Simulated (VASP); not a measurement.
# GaSi62 (a cell with a defect) in VASP: a series of runs

Aim: see how the results for GaSi62 (a cell with a defect) move with the level of theory and the settings. Levels: LDA, PBE. Tasks: single point.

Program: VASP 6.6.1. These are calculated values, not measurements. Logs are shortened: lines on timing, memory, paths and dates and some standing lists are left out, and cuts for length are marked.

### Step 1. The cell of the first run

The cell holds a defect, 63 atoms: a = 10.866 Å, b = 10.866 Å, c = 10.866 Å, α = 90.00°, β = 90.00°, γ = 90.00°.

### Step 2. Single point, LDA

Input file INCAR:

```
SYSTEM = GaSi62
  PREC = Accurate
  ENCUT = 400
  EDIFF = 1E-6
  ISMEAR = -1
  SIGMA = 0.05
  LREAL = Auto
  LASPH = .True.
  NELM = 120
  ALGO = Normal
  ISIF = 2
  LWAVE = .False.
  LCHARG = .True.
  LELF = .True.
  LVHAR = .True.
  NELECT = 260.0
  ISYM = 0
  NBANDS = 168
  GGA_COMPAT = .False.
```

Input file KPOINTS:

```
Automatic mesh
0
Gamma
  1 1 1
  0.25 0.25 0.25
```

Input file POSCAR:

```
GaSi62
1.0
   10.8655790000      0.0000000000      0.0000000000
    0.0000000000     10.8655790000      0.0000000000
    0.0000000000      0.0000000000     10.8655790000
Si Ga
62 1
Direct
    0.0003200000      0.0004000000      0.0003200000
    0.9983800000      0.9984600000      0.4998100000
    0.9983800000      0.4998800000      0.9983800000
    0.0007300000      0.4996400000      0.4995700000
    0.4998100000      0.9984600000      0.9983800000
    0.4995700000      0.0008100000      0.4995700000
    0.4995700000      0.4996400000      0.0007300000
    0.1251700000      0.1252500000      0.1251700000
    0.1242100000      0.1242800000      0.6238100000
    0.1242100000      0.6238900000      0.1242100000
    0.1246800000      0.6250300000      0.6249500000
    0.6238100000      0.1242800000      0.1242100000
    0.6249500000      0.1247600000      0.6249500000
    0.6249500000      0.6250300000      0.1246800000
    0.2503400000      0.2504200000      0.0009000000
    0.2501200000      0.2502000000      0.5011800000
    0.2510200000      0.7513400000      0.9991100000
    0.2476100000      0.7514000000      0.4996200000
    0.7512700000      0.2511000000      0.9991100000
    0.7513300000      0.2476900000      0.4996200000
    0.7497900000      0.7498600000      0.0001300000
    0.7466700000      0.7467400000      0.5054100000
    0.3752200000      0.3753000000      0.1264500000
    0.3731700000      0.3732500000      0.6325800000
    0.3752200000      0.8763100000      0.1242200000
    0.3774600000      0.8722000000      0.6229600000
    0.8762300000      0.3752900000      0.1242200000
    0.8721200000      0.3775400000      0.6229600000
    0.8747400000      0.8748200000      0.1248900000
    0.8730400000      0.8731200000      0.6259400000
    0.2503400000      0.0009700000      0.2503400000
    0.2510200000      0.9991900000      0.7512700000
    0.2501200000      0.5012600000      0.2501200000
    0.2476100000      0.4997000000      0.7513300000
    0.7512700000      0.9991800000      0.2510200000
    0.7497900000      0.0002000000      0.7497900000
    0.7513300000      0.4997000000      0.2476100000
    0.7466700000      0.5054900000      0.7466600000
    0.3752200000      0.1265300000      0.3752200000
    0.3752200000      0.1243000000      0.8762300000
    0.3731700000      0.6326500000      0.3731700000
    0.3774600000      0.6230400000      0.8721200000
    0.8762300000      0.1243000000      0.3752200000
    0.8747400000      0.1249600000      0.8747400000
    0.8721300000      0.6230400000      0.3774600000
    0.8730400000      0.6260200000      0.8730400000
    0.0009000000      0.2504200000      0.2503400000
    0.9991100000      0.2511000000      0.7512700000
    0.9991100000      0.7513400000      0.2510200000
    0.0001300000      0.7498600000      0.7497900000
    0.5011900000      0.2502000000      0.2501200000
    0.4996200000      0.2476900000      0.7513300000
    0.4996200000      0.7514000000      0.2476100000
    0.5054100000      0.7467400000      0.7466700000
    0.1264500000      0.3753000000      0.3752200000
    0.1242200000      0.3752900000      0.8762300000
    0.1242200000      0.8763100000      0.3752100000
    0.1248900000      0.8748200000      0.8747400000
    0.6325800000      0.3732500000      0.3731700000
    0.6229600000      0.3775400000      0.8721200000
    0.6229600000      0.8722000000      0.3774600000
    0.6259400000      0.8731200000      0.8730400000
    0.4856700000      0.4857500000      0.4856700000
```

Potentials or basis: VASP PAW LDA potentials, release 64 (Si, Ga_d).

Run with:

```sh
$ cat potpaw_LDA.64/Si/POTCAR potpaw_LDA.64/Ga_d/POTCAR > POTCAR
$ mpirun -np 1 vasp_std > vasp.out
```

OUTCAR:

```text
SYSTEM = GaSi62
   PREC = Accurate
   ENCUT = 400
   EDIFF = 1E-6
   ISMEAR = -1
   LREAL = Auto
   LASPH = .True.
   NELM = 120
   ISIF = 2
   NELECT = 260.0
   ISYM = 0

 ion  position               nearest neighbor table
   1  0.000  0.000  0.000-   8 2.35  44 2.36  29 2.36  58 2.36
   2  0.998  0.998  0.500-  43 2.34  57 2.34   9 2.36  30 2.36
   3  0.998  0.500  0.998-  27 2.34  56 2.34  10 2.36  46 2.36
   4  0.001  0.500  0.500-  28 2.35  45 2.35  55 2.35  11 2.35
   5  0.500  0.998  0.998-  40 2.34  25 2.34  12 2.36  62 2.36
   6  0.500  0.001  0.500-  61 2.35  26 2.35  39 2.35  13 2.35
[... 13 lines left out ...]
  20  0.751  0.248  0.500-  59 2.33  43 2.34  28 2.35  13 2.35
  21  0.750  0.750  0.000-  46 2.35  14 2.35  62 2.35  29 2.35
  22  0.747  0.747  0.505-  30 2.34  45 2.37  61 2.37
  23  0.375  0.375  0.126-   7 2.35  33 2.35  51 2.35  15 2.35
  24  0.373  0.373  0.633-  34 2.33  52 2.33  63 2.35  16 2.37
  25  0.375  0.876  0.124-   5 2.34  53 2.34  17 2.35  31 2.36
  26  0.377  0.872  0.623-  18 2.35   6 2.35  54 2.37  32 2.39
  27  0.876  0.375  0.124-   3 2.34  37 2.34  19 2.35  47 2.36
  28  0.872  0.378  0.623-  20 2.35   4 2.35  38 2.37  48 2.39
  29  0.875  0.875  0.125-  35 2.35  49 2.35  21 2.35   1 2.36
  30  0.873  0.873  0.626-  22 2.34  36 2.35  50 2.35   2 2.36
[... 10 lines left out ...]
  41  0.373  0.633  0.373-  18 2.33  53 2.33  63 2.35  33 2.37
  42  0.377  0.623  0.872-  34 2.35   7 2.35  54 2.37  17 2.39
  43  0.876  0.124  0.375-   2 2.34  20 2.34  35 2.35  47 2.36
  44  0.875  0.125  0.875-  19 2.35  48 2.35  36 2.35   1 2.36
  45  0.872  0.623  0.377-  37 2.35   4 2.35  22 2.37  49 2.39
  46  0.873  0.626  0.873-  38 2.34  21 2.35  50 2.35   3 2.36
  47  0.001  0.250  0.250-   8 2.35  55 2.35  27 2.36  43 2.36
  48  0.999  0.251  0.751-  44 2.35  56 2.35   9 2.38  28 2.39
  49  0.999  0.751  0.251-  29 2.35  57 2.35  10 2.38  45 2.39
  50  0.000  0.750  0.750-  46 2.35  11 2.35  30 2.35  58 2.35
  51  0.501  0.250  0.250-  12 2.35  39 2.35  23 2.35  59 2.37
  52  0.500  0.248  0.751-  24 2.33  40 2.34  60 2.35  13 2.35
  53  0.500  0.751  0.248-  41 2.33  25 2.34  61 2.35  14 2.35
  54  0.505  0.747  0.747-  62 2.34  42 2.37  26 2.37
  55  0.126  0.375  0.375-   4 2.35  33 2.35  16 2.35  47 2.35
  56  0.124  0.375  0.876-   3 2.34  34 2.34  48 2.35  15 2.36
  57  0.124  0.876  0.375-   2 2.34  18 2.34  49 2.35  31 2.36
  58  0.125  0.875  0.875-  32 2.35  17 2.35  50 2.35   1 2.36
  59  0.633  0.373  0.373-  20 2.33  37 2.33  63 2.35  51 2.37
  60  0.623  0.378  0.872-  52 2.35   7 2.35  38 2.37  19 2.39
  61  0.623  0.872  0.377-  53 2.35   6 2.35  22 2.37  35 2.39
  62  0.626  0.873  0.873-  54 2.34  36 2.35  21 2.35   5 2.36
  63  0.486  0.486  0.486-  41 2.35  24 2.35  59 2.35

IMPORTANT INFORMATION: All symmetrisations will be switched off!
NOSYMM: (Re-)initialisation of all symmetry stuff for point group C_1.

----------------------------------------------------------------------------------------

                                     Primitive cell

  volume of cell :    1282.7990

  direct lattice vectors                    reciprocal lattice vectors
    10.865579000  0.000000000  0.000000000     0.092033752  0.000000000  0.000000000
     0.000000000 10.865579000  0.000000000     0.000000000  0.092033752  0.000000000
     0.000000000  0.000000000 10.865579000     0.000000000  0.000000000  0.092033752

  length of vectors
    10.865579000 10.865579000 10.865579000     0.092033752  0.092033752  0.092033752

  position of ions in fractional coordinates (direct lattice)
     0.000320000  0.000400000  0.000320000
     0.998380000  0.998460000  0.499810000
     0.998380000  0.499880000  0.998380000
     0.000730000  0.499640000  0.499570000
     0.499810000  0.998460000  0.998380000
     0.499570000  0.000810000  0.499570000
[... 55 lines left out ...]
     0.625940000  0.873120000  0.873040000
     0.485670000  0.485750000  0.485670000

  ion indices of the primitive-cell ions
   primitive index   ion index
                 1           1
                 2           2
                 3           3
                 4           4
                 5           5
                 6           6
[... 55 lines left out ...]
                62          62
                63          63

----------------------------------------------------------------------------------------

 KPOINTS: Automatic mesh

Automatic generation of k-mesh.
 Grid dimensions read from file:
 generate k-points for:    1    1    1

 Generating k-lattice:

  Cartesian coordinates                     Fractional coordinates (reciprocal lattice)
     0.092033752  0.000000000  0.000000000     1.000000000  0.000000000  0.000000000
     0.000000000  0.092033752  0.000000000     0.000000000  1.000000000  0.000000000
     0.000000000  0.000000000  0.092033752     0.000000000  0.000000000  1.000000000

  Length of vectors
     0.092033752  0.092033752  0.092033752

  Shift w.r.t. Gamma in fractional coordinates (k-lattice)
     0.250000000  0.250000000  0.250000000

 Subroutine IBZKPT returns following result:
 ===========================================

 Found      4 irreducible k-points:

 Following reciprocal coordinates:
            Coordinates               Weight
  0.250000  0.250000  0.250000      2.000000
 -0.250000  0.250000  0.250000      2.000000
 -0.250000 -0.250000  0.250000      2.000000
  0.250000 -0.250000  0.250000      2.000000
   k-points           NKPTS =      4   k-points in BZ     NKDIM =      4   number of bands    NBANDS=    168
   number of dos      NEDOS =    301   number of ions     NIONS =     63
   total plane-waves  NPLWV = 373248
   dimension x,y,z NGX =    72 NGY =   72 NGZ =   72
   dimension x,y,z NGXF=   144 NGYF=  144 NGZF=  144
   ions per type =              62   1
   NGX,Y,Z   is equivalent  to a cutoff of  11.02, 11.02, 11.02 a.u.
   NGXF,Y,Z  is equivalent  to a cutoff of  22.03, 22.03, 22.03 a.u.
 SYSTEM =  GaSi62
   PREC   = accura    normal or accurate (medium, high low for compatibility)
   ISTART =      0    job   : 0-new  1-cont  2-samecut
   ICHARG =      2    charge: 1-file 2-atom 10-const
   ISPIN  =      1    spin polarized calculation?
   LNONCOLLINEAR =      F non collinear calculations
   LSORBIT =      F    spin-orbit coupling
   LASPH  =      T    aspherical Exc in radial PAW
   ENCUT  =  400.0 eV  29.40 Ry    5.42 a.u.  17.72 17.72 17.72*2*pi/ulx,y,z
   NELM   =    120;   NELMIN=  2; NELMDL= -5     # of ELM steps
   EDIFF  = 0.1E-05   stopping-criterion for ELM
   LREAL  =      T    real-space projection
   EDIFFG = 0.1E-04   stopping-criterion for IOM
   NSW    =      0    number of steps for IOM
   IBRION =     -1    ionic relax: 0-MD 1-quasi-New 2-CG
   NFREE  =      0    steps in history (QN), initial steepest desc. (CG)
   ISIF   =      2    stress and relaxation
   ISYM   =      0    0-nonsym 1-usesym 2-fastsym
   POTIM  = 0.5000    time-step for ionic-motion
   TEBEG  =    0.0;   TEEND  =   0.0 temperature during run
   PSTRESS=    0.0 pullay stress
   NELECT =     260.0000    total number of electrons
   NUPDOWN=      -1.0000    fix difference up-down
   EMIN   =  10.00;   EMAX   =-10.00  energy-range for DOS
   EFERMI =   0.00;   METHOD = LEGACY
   ISMEAR =    -1;   SIGMA  =   0.05  broadening in eV -4-tet -1-fermi 0-gaus
   EFERMI_NEDOS =   21; number of points for ismear=-14 and -15
   IALGO  =     38    algorithm
   IMIX   =      4    mixing-type and parameters
     AMIX     =   0.40;   BMIX     =  1.00
     AMIX_MAG =   1.60;   BMIX_MAG =  1.00
  volume/ion in A,a.u.               =      20.36       137.41
  Fermi-wavevector in a.u.,A,eV,Ry     =   0.961641  1.817238 12.582040  0.924754
  Thomas-Fermi vector in A             =   2.091031
   LORBIT       =      0    0 simple, 1 ext, 2 COOP (PROOUT), +10 PAW based schemes
   GGA     = CA    functional components
   LHFCALC =     F    Hartree Fock is set to
   AEXX    =    0.0000 exact exchange contribution
   IVDW    =     0    specifies the selected vdW correction
   LEPSILON=     F    determine dielectric tensor
   LRPA    =     F    only Hartree local field effects (RPA)
 non-spin polarized calculation
  energy-cutoff  :      400.00
  volume of cell :     1282.80
 maximum number of plane-waves:     23294
 NGX is ok and might be reduce to    70

 number of electron     259.9999951 magnetization

 Free energy of the ion-electron system (eV)
  ---------------------------------------------------
  ext. energy  EPLUGINS =         0.00000000
  ---------------------------------------------------
  free energy    TOTEN  =      -375.04234376 eV

  energy without entropy =     -374.98837822  energy(sigma->0) =     -375.01536099

 E-fermi :   5.3528     XC(G=0):  -9.5447

 val. band max:        5.2268659964   @ k =   0.2500   0.2500   0.2500
 cond. band min:       5.4641366984   @ k =  -0.2500   0.2500   0.2500
 fundamental gap:      0.2372707020
 Fermi energy:         5.3527581161

 k-point     1 :       0.2500    0.2500    0.2500
  band No.  band energies     occupation
      1      -9.2874      2.00000
      2      -9.2357      2.00000
      3      -9.2357      2.00000
      4      -9.1486      2.00000
      5      -9.1486      2.00000
      6      -6.1166      2.00000
[... 569 lines left out ...]
    141       7.4140      0.00000
    142       7.4157      0.00000
 [bands above 142 left out]

------------------------ aborting loop because EDIFF is reached ----------------------------------------

  FORCE on cell =-STRESS in cart. coord.  units (eV):
  Direction    XX          YY          ZZ          XY          YZ          ZX
  --------------------------------------------------------------------------------------
  -------------------------------------------------------------------------------------
  Total      -24.3332309    -24.3351403    -24.3337234      0.0653519      0.0661845      0.0560307
  in kB      -30.3914722    -30.3938570    -30.3920873      0.0816226      0.0826624      0.0699806
  external PRESSURE =     -30.3924722 kB  Pullay stress =       0.0000000 kB

 VOLUME and BASIS-vectors are now :
 -----------------------------------------------------------------------------
  energy-cutoff  :      400.00
  volume of cell :     1282.80
      direct lattice vectors                 reciprocal lattice vectors
    10.865579000  0.000000000  0.000000000     0.092033752  0.000000000  0.000000000
     0.000000000 10.865579000  0.000000000     0.000000000  0.092033752  0.000000000
     0.000000000  0.000000000 10.865579000     0.000000000  0.000000000  0.092033752

 POSITION                                       TOTAL-FORCE (eV/Angst)
 -----------------------------------------------------------------------------------
      0.00348      0.00435      0.00348        -0.010311     -0.010488     -0.010310
     10.84798     10.84885      5.43073         0.042572      0.041863     -0.054412
     10.84798      5.43149     10.84798         0.042649     -0.053675      0.042650
      0.00793      5.42888      5.42812        -0.019315      0.011864      0.011183
      5.43073     10.84885     10.84798        -0.054128      0.042114      0.042315
      5.42812      0.00880      5.42812         0.010846     -0.020146      0.010879
[... 55 lines left out ...]
      6.80120      9.48695      9.48609         0.075751     -0.039228     -0.037541
      5.27709      5.27795      5.27709         0.059807      0.059239      0.059847
 -----------------------------------------------------------------------------------
    total drift:                               -0.000070     -0.002964     -0.000076

  FREE ENERGIE OF THE ION-ELECTRON SYSTEM (eV)
  ---------------------------------------------------
  free  energy   TOTEN  =      -375.0423437630 eV

  energy  without entropy=     -374.9883782214  energy(sigma->0) =     -375.01536099
```

Run time: 11 min. Hardware: 1 thread of Intel Xeon Platinum 8375C at 2.90GHz (Ice Lake), shared host; peak memory 0.72 GiB.

What came out:

```
Free energy   : -375.0423 eV
Largest force : 0.184 eV/Å
```

Forces in eV/Å, atoms in the order of the input:
```
Si  -0.010 -0.010 -0.010
Si   0.043  0.042 -0.054
Si   0.043 -0.054  0.043
Si  -0.019  0.012  0.011
Si  -0.054  0.042  0.042
Si   0.011 -0.020  0.011
Si   0.011  0.012 -0.020
Si  -0.004 -0.005 -0.004
Si  -0.049 -0.049  0.170
Si  -0.050  0.168 -0.050
Si  -0.008 -0.032 -0.031
Si   0.170 -0.049 -0.049
Si  -0.030 -0.007 -0.030
Si  -0.031 -0.032 -0.008
Si   0.002  0.001  0.004
Si   0.049  0.049 -0.035
Si   0.020 -0.104 -0.003
Si   0.030  0.023  0.050
Si  -0.106  0.019 -0.004
Si   0.021  0.031  0.051
Si   0.024  0.026  0.022
Si   0.001  0.002 -0.059
Si  -0.004 -0.005 -0.035
Si  -0.082 -0.082 -0.029
Si  -0.024 -0.011 -0.011
Si  -0.025  0.038  0.048
Si  -0.010 -0.023 -0.011
Si   0.039 -0.026  0.048
Si   0.009  0.008 -0.006
Si  -0.038 -0.039  0.076
Si   0.002  0.006  0.001
Si   0.020 -0.004 -0.105
Si   0.049 -0.035  0.049
Si   0.030  0.050  0.021
Si  -0.105 -0.003  0.020
Si   0.024  0.023  0.024
Si   0.022  0.051  0.031
Si   0.001 -0.058  0.002
Si  -0.004 -0.036 -0.005
Si  -0.024 -0.011 -0.009
Si  -0.082 -0.029 -0.082
Si  -0.025  0.047  0.040
Si  -0.010 -0.011 -0.024
Si   0.008 -0.005  0.008
Si   0.039  0.047 -0.025
Si  -0.038  0.075 -0.038
Si   0.004  0.001  0.002
Si  -0.004  0.019 -0.106
Si  -0.003 -0.104  0.020
Si   0.022  0.026  0.024
Si  -0.036  0.049  0.049
Si   0.051  0.031  0.021
Si   0.050  0.022  0.031
Si  -0.059  0.002  0.001
Si  -0.035 -0.004 -0.005
Si  -0.011 -0.023 -0.010
Si  -0.011 -0.011 -0.022
Si  -0.006  0.008  0.008
Si  -0.029 -0.081 -0.082
Si   0.048 -0.025  0.039
Si   0.048  0.038 -0.025
Si   0.076 -0.039 -0.038
Ga   0.060  0.059  0.060
```

Levels at points of the mesh, in eV from the Fermi level:
```tsv
k point	band 127	band 128	band 129	band 130	band 131	band 132	band 133	band 134
(0.25, 0.25, 0.25)	-0.59	-0.53	-0.13	-0.13	0.66	0.66	0.96	1.12
```

Caveat: the cell carries a net charge on a neutralising background, which shifts energy and pressure; the cell is charged against a uniform background, so pressure and absolute levels hang on convention.

(Continued in part 2 of 2.)
